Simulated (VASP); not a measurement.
# Ge (Fd-3m) in VASP: single point with PBEsol

Aim: the single point of Ge with PBEsol.

Everything below comes from runs of VASP 6.6.1. Logs are shortened: lines on timing, memory, paths and dates and some standing lists are left out, and cuts for length are marked.

**1. The cell of the first run**

The structure is cubic, space group Fd-3m (No. 227). The conventional cell has a = 5.676 Å, b = 5.676 Å, c = 5.676 Å, α = 90.00°, β = 90.00°, γ = 90.00°. Ge (site symmetry -43m) has 4 Ge at 2.46 Å within 3.2 Å.

**2. Single point, PBEsol**

Input file INCAR:

```
  ALGO = Normal
  EDIFF = 1E-6
  ENCUT = 500
  GGA = PS
  GGA_COMPAT = False
  ISIF = 2
  ISMEAR = 0
  LASPH = True
  LCHARG = True
  LELF = True
  LREAL = False
  LVHAR = True
  LWAVE = False
  NBANDS = 21
  NELM = 120
  PREC = Accurate
  SIGMA = 0.1
```

Input file KPOINTS:

```
k-points
0
Gamma
  12 12 12
```

Input file POSCAR:

```
Ge
1.0
    0.0000000000      2.8378824555      2.8378824555
    2.8378824555      0.0000000000      2.8378824555
    2.8378824555      2.8378824555      0.0000000000
Ge
2
Direct
    0.0000000000      0.0000000000      0.0000000000
    0.2500000000      0.2500000000      0.2500000000
```

Potentials or basis: VASP PAW PBE potentials, release 64 (Ge_d).

Started as:

```
$ cat potpaw_PBE.64/Ge_d/POTCAR > POTCAR
$ mpirun -np 1 vasp_std > vasp.out
```

OUTCAR:

```text
EDIFF = 1E-6
   ENCUT = 500
   GGA = PS
   ISIF = 2
   ISMEAR = 0
   LASPH = True
   LREAL = False
   NELM = 120
   PREC = Accurate

 ion  position               nearest neighbor table
   1  0.000  0.000  0.000-   2 2.46   2 2.46   2 2.46   2 2.46
   2  0.250  0.250  0.250-   1 2.46   1 2.46   1 2.46   1 2.46

  LATTYP: Found a face centered cubic cell.
 ALAT       =     5.6757649110

  Lattice vectors:

 A1 = (   0.0000000000,   2.8378824555,   2.8378824555)
 A2 = (   2.8378824555,   0.0000000000,   2.8378824555)
 A3 = (   2.8378824555,   2.8378824555,   0.0000000000)

Analysis of symmetry for initial positions (statically):
=====================================================================
 Subroutine PRICEL returns:
 Original cell was already a primitive cell.

 Routine SETGRP: Setting up the symmetry group for a
 face centered cubic supercell.

 Subroutine GETGRP returns: Found 48 space group operations
 (whereof 24 operations were pure point group operations)
 out of a pool of 48 trial point group operations.

The static configuration has the point symmetry T_d .
 The point group associated with its full space group is O_h .

Analysis of symmetry for dynamics (positions and initial velocities):
=====================================================================
 Subroutine PRICEL returns:
 Original cell was already a primitive cell.

 Routine SETGRP: Setting up the symmetry group for a
 face centered cubic supercell.

 Subroutine GETGRP returns: Found 48 space group operations
 (whereof 24 operations were pure point group operations)
 out of a pool of 48 trial point group operations.

The dynamic configuration has the point symmetry T_d .
 The point group associated with its full space group is O_h .

 Subroutine INISYM returns: Found 48 space group operations
 (whereof 24 operations are pure point group operations),
 and found     1 'primitive' translations

----------------------------------------------------------------------------------------

                                     Primitive cell

  volume of cell :      45.7102

  direct lattice vectors                    reciprocal lattice vectors
     0.000000000  2.837882455  2.837882455    -0.176187706  0.176187706  0.176187706
     2.837882455  0.000000000  2.837882455     0.176187706 -0.176187706  0.176187706
     2.837882455  2.837882455  0.000000000     0.176187706  0.176187706 -0.176187706

  length of vectors
     4.013371857  4.013371857  4.013371857     0.305166059  0.305166059  0.305166059

  position of ions in fractional coordinates (direct lattice)
     0.000000000  0.000000000  0.000000000
     0.250000000  0.250000000  0.250000000

  ion indices of the primitive-cell ions
   primitive index   ion index
                 1           1
                 2           2

----------------------------------------------------------------------------------------

 KPOINTS: k-points

Automatic generation of k-mesh.
 Grid dimensions read from file:
 generate k-points for:   12   12   12

 Generating k-lattice:

  Cartesian coordinates                     Fractional coordinates (reciprocal lattice)
    -0.014682309  0.014682309  0.014682309     0.083333333  0.000000000  0.000000000
     0.014682309 -0.014682309  0.014682309     0.000000000  0.083333333  0.000000000
     0.014682309  0.014682309 -0.014682309     0.000000000  0.000000000  0.083333333

  Length of vectors
     0.025430505  0.025430505  0.025430505

  Shift w.r.t. Gamma in fractional coordinates (k-lattice)
     0.000000000  0.000000000  0.000000000

 Subroutine IBZKPT returns following result:
 ===========================================

 Found     72 irreducible k-points:

 Following reciprocal coordinates:
            Coordinates               Weight
  0.000000  0.000000  0.000000      1.000000
  0.083333  0.000000  0.000000      8.000000
  0.166667  0.000000  0.000000      8.000000
  0.250000  0.000000  0.000000      8.000000
  0.333333  0.000000  0.000000      8.000000
  0.416667  0.000000  0.000000      8.000000
[... 16 lines left out ...]
  0.500000  0.166667  0.000000     24.000000
 -0.416667  0.166667  0.000000     24.000000
 [... further k-points ...]
   k-points           NKPTS =     72   k-points in BZ     NKDIM =     72   number of bands    NBANDS=     21
   number of dos      NEDOS =    301   number of ions     NIONS =      2
   total plane-waves  NPLWV =  27000
   dimension x,y,z NGX =    30 NGY =   30 NGZ =   30
   dimension x,y,z NGXF=    60 NGYF=   60 NGZF=   60
   ions per type =               2
   NGX,Y,Z   is equivalent  to a cutoff of  12.43, 12.43, 12.43 a.u.
   NGXF,Y,Z  is equivalent  to a cutoff of  24.85, 24.85, 24.85 a.u.
 SYSTEM =  unknown system
   PREC   = accura    normal or accurate (medium, high low for compatibility)
   ISTART =      0    job   : 0-new  1-cont  2-samecut
   ICHARG =      2    charge: 1-file 2-atom 10-const
   ISPIN  =      1    spin polarized calculation?
   LNONCOLLINEAR =      F non collinear calculations
   LSORBIT =      F    spin-orbit coupling
   LASPH  =      T    aspherical Exc in radial PAW
   ENCUT  =  500.0 eV  36.75 Ry    6.06 a.u.   7.32  7.32  7.32*2*pi/ulx,y,z
   NELM   =    120;   NELMIN=  2; NELMDL= -5     # of ELM steps
   EDIFF  = 0.1E-05   stopping-criterion for ELM
   LREAL  =      F    real-space projection
   EDIFFG = 0.1E-04   stopping-criterion for IOM
   NSW    =      0    number of steps for IOM
   IBRION =     -1    ionic relax: 0-MD 1-quasi-New 2-CG
   NFREE  =      0    steps in history (QN), initial steepest desc. (CG)
   ISIF   =      2    stress and relaxation
   ISYM   =      2    0-nonsym 1-usesym 2-fastsym
   POTIM  = 0.5000    time-step for ionic-motion
   TEBEG  =    0.0;   TEEND  =   0.0 temperature during run
   PSTRESS=    0.0 pullay stress
   NELECT =      28.0000    total number of electrons
   NUPDOWN=      -1.0000    fix difference up-down
   EMIN   =  10.00;   EMAX   =-10.00  energy-range for DOS
   EFERMI =   0.00;   METHOD = LEGACY
   ISMEAR =     0;   SIGMA  =   0.10  broadening in eV -4-tet -1-fermi 0-gaus
   EFERMI_NEDOS =   21; number of points for ismear=-14 and -15
   IALGO  =     38    algorithm
   IMIX   =      4    mixing-type and parameters
     AMIX     =   0.40;   BMIX     =  1.00
     AMIX_MAG =   1.60;   BMIX_MAG =  1.00
  volume/ion in A,a.u.               =      22.86       154.23
  Fermi-wavevector in a.u.,A,eV,Ry     =   1.390347  2.627374 26.300931  1.933064
  Thomas-Fermi vector in A             =   2.514290
   LORBIT       =      0    0 simple, 1 ext, 2 COOP (PROOUT), +10 PAW based schemes
   GGA     = PS    functional components
   LHFCALC =     F    Hartree Fock is set to
   AEXX    =    0.0000 exact exchange contribution
   IVDW    =     0    specifies the selected vdW correction
   LEPSILON=     F    determine dielectric tensor
   LRPA    =     F    only Hartree local field effects (RPA)
 non-spin polarized calculation
 Gauss-broadening in eV      SIGMA  =   0.10
  energy-cutoff  :      500.00
  volume of cell :       45.71
 maximum number of plane-waves:      1211
 NGX is ok and might be reduce to    30

 number of electron      28.0000014 magnetization

 Free energy of the ion-electron system (eV)
  ---------------------------------------------------
  ext. energy  EPLUGINS =         0.00000000
  ---------------------------------------------------
  free energy    TOTEN  =        -9.87352223 eV

  energy without entropy =       -9.87327048  energy(sigma->0) =       -9.87339635

 E-fermi :   4.7779     XC(G=0): -10.0839

 val. band max:        4.7691118069   @ k =   0.0000   0.0000   0.0000
 cond. band min:       4.8629441901   @ k =   0.5000   0.0000   0.0000
 fundamental gap:      0.0938323832
 Fermi energy:         4.7778644186

 k-point     1 :       0.0000    0.0000    0.0000
  band No.  band energies     occupation
      1     -19.9800      2.00000
      2     -19.9800      2.00000
      3     -19.9800      2.00000
      4     -19.9440      2.00000
      5     -19.9440      2.00000
      6     -19.7371      2.00000
[... 13 lines left out ...]
     20      14.2239      0.00000
     21      14.2239      0.00000

 k-point     2 :       0.0833    0.0000    0.0000
  band No.  band energies     occupation
      1     -19.9841      2.00000
      2     -19.9841      2.00000
      3     -19.9788      2.00000
      4     -19.9384      2.00000
      5     -19.9384      2.00000
      6     -19.7438      2.00000
[... 13 lines left out ...]
     20      13.6288      0.00000
     21      13.6288      0.00000

 k-point     3 :       0.1667    0.0000    0.0000
  band No.  band energies     occupation
      1     -19.9916      2.00000
      2     -19.9916      2.00000
      3     -19.9757      2.00000
      4     -19.9270      2.00000
      5     -19.9270      2.00000
      6     -19.7539      2.00000
[... 13 lines left out ...]
     20      13.0605      0.00000
     21      13.0605      0.00000

 k-point     4 :       0.2500    0.0000    0.0000
  band No.  band energies     occupation
      1     -19.9977      2.00000
      2     -19.9977      2.00000
      3     -19.9714      2.00000
      4     -19.9161      2.00000
      5     -19.9161      2.00000
      6     -19.7625      2.00000
[... 13 lines left out ...]
     20      13.0367      0.00000
     21      13.0367      0.00000

 k-point     5 :       0.3333    0.0000    0.0000
  band No.  band energies     occupation
      1     -20.0016      2.00000
      2     -20.0016      2.00000
      3     -19.9670      2.00000
      4     -19.9083      2.00000
      5     -19.9083      2.00000
      6     -19.7680      2.00000
[... 13 lines left out ...]
     20      13.6737      0.00000
     21      13.6737      0.00000

 k-point     6 :       0.4167    0.0000    0.0000
  band No.  band energies     occupation
      1     -20.0034      2.00000
      2     -20.0034      2.00000
      3     -19.9637      2.00000
      4     -19.9041      2.00000
      5     -19.9041      2.00000
      6     -19.7706      2.00000
[... 13 lines left out ...]
     20      14.8266      0.00000
     21      14.8266      0.00000

 k-point     7 :       0.5000    0.0000    0.0000
  band No.  band energies     occupation
      1     -20.0039      2.00000
      2     -20.0039      2.00000
      3     -19.9625      2.00000
      4     -19.9029      2.00000
      5     -19.9029      2.00000
      6     -19.7712      2.00000
[... 13 lines left out ...]
     20      15.6764      0.00000
     21      15.8839      0.00000
[... 291 lines left out ...]
      1     -19.9996      2.00000
      2     -19.9943      2.00000
      3     -19.9808      2.00000
      4     -19.9192      2.00000
      5     -19.8933      2.00000
      6     -19.8021      2.00000
[... 13 lines left out ...]
     20      13.8760      0.00000
     21      14.6853      0.00000

 k-point    21 :       0.3333    0.1667    0.0000
  band No.  band energies     occupation
      1     -20.0091      2.00000
      2     -19.9995      2.00000
      3     -19.9694      2.00000
      4     -19.9085      2.00000
      5     -19.8824      2.00000
      6     -19.8120      2.00000
[... 13 lines left out ...]
     20      14.3290      0.00000
     21      14.9926      0.00000

 k-point    22 :       0.4167    0.1667    0.0000
  band No.  band energies     occupation
      1     -20.0163      2.00000
      2     -20.0039      2.00000
      3     -19.9568      2.00000
      4     -19.8985      2.00000
      5     -19.8782      2.00000
      6     -19.8138      2.00000
[... 13 lines left out ...]
     20      14.8579      0.00000
     21      15.8554      0.00000

 k-point    23 :       0.5000    0.1667    0.0000
  band No.  band energies     occupation
      1     -20.0202      2.00000
      2     -20.0073      2.00000
      3     -19.9462      2.00000
      4     -19.8898      2.00000
      5     -19.8816      2.00000
      6     -19.8070      2.00000
[... 13 lines left out ...]
     20      15.6233      0.00000
     21      15.9125      0.00000

 k-point    24 :      -0.4167    0.1667    0.0000
  band No.  band energies     occupation
      1     -20.0204      2.00000
      2     -20.0098      2.00000
      3     -19.9406      2.00000
      4     -19.8907      2.00000
      5     -19.8836      2.00000
      6     -19.7937      2.00000
[... 13 lines left out ...]
     20      14.3692      0.00000
     21      14.9440      0.00000

 [... further k-points ...]

------------------------ aborting loop because EDIFF is reached ----------------------------------------

  FORCE on cell =-STRESS in cart. coord.  units (eV):
  Direction    XX          YY          ZZ          XY          YZ          ZX
  --------------------------------------------------------------------------------------
  -------------------------------------------------------------------------------------
  Total       -0.1380226     -0.1380226     -0.1380226     -0.0000000      0.0000000      0.0000000
  in kB       -4.8377967     -4.8377967     -4.8377967     -0.0000000      0.0000000      0.0000000
  external PRESSURE =      -4.8377967 kB  Pullay stress =       0.0000000 kB

 VOLUME and BASIS-vectors are now :
 -----------------------------------------------------------------------------
  energy-cutoff  :      500.00
  volume of cell :       45.71
      direct lattice vectors                 reciprocal lattice vectors
     0.000000000  2.837882455  2.837882455    -0.176187706  0.176187706  0.176187706
     2.837882455  0.000000000  2.837882455     0.176187706 -0.176187706  0.176187706
     2.837882455  2.837882455  0.000000000     0.176187706  0.176187706 -0.176187706

 POSITION                                       TOTAL-FORCE (eV/Angst)
 -----------------------------------------------------------------------------------
      0.00000      0.00000      0.00000         0.000000      0.000000      0.000000
      1.41894      1.41894      1.41894        -0.000000     -0.000000     -0.000000
 -----------------------------------------------------------------------------------
    total drift:                                0.000000     -0.000000      0.000000

  FREE ENERGIE OF THE ION-ELECTRON SYSTEM (eV)
  ---------------------------------------------------
  free  energy   TOTEN  =        -9.8735222282 eV

  energy  without entropy=       -9.8732704806  energy(sigma->0) =       -9.87339635
```

Wall time 77 s (1 thread of Intel Xeon 8481C, shared host); peak memory 0.2 GiB.

What came out:

| Quantity | Value |
| --- | --- |
| Free energy | -9.8735 eV |
| Pressure | -0.5 GPa |
| Band gap on the k mesh | zero (filled and empty bands touch) |

Caveat: semilocal functionals underestimate gaps, and a narrow one can read as zero; the PAW data sets were made with another functional, which shifts forces and pressure a little.

The gap in the log of VASP goes by the Fermi energy; the results here count the filled bands.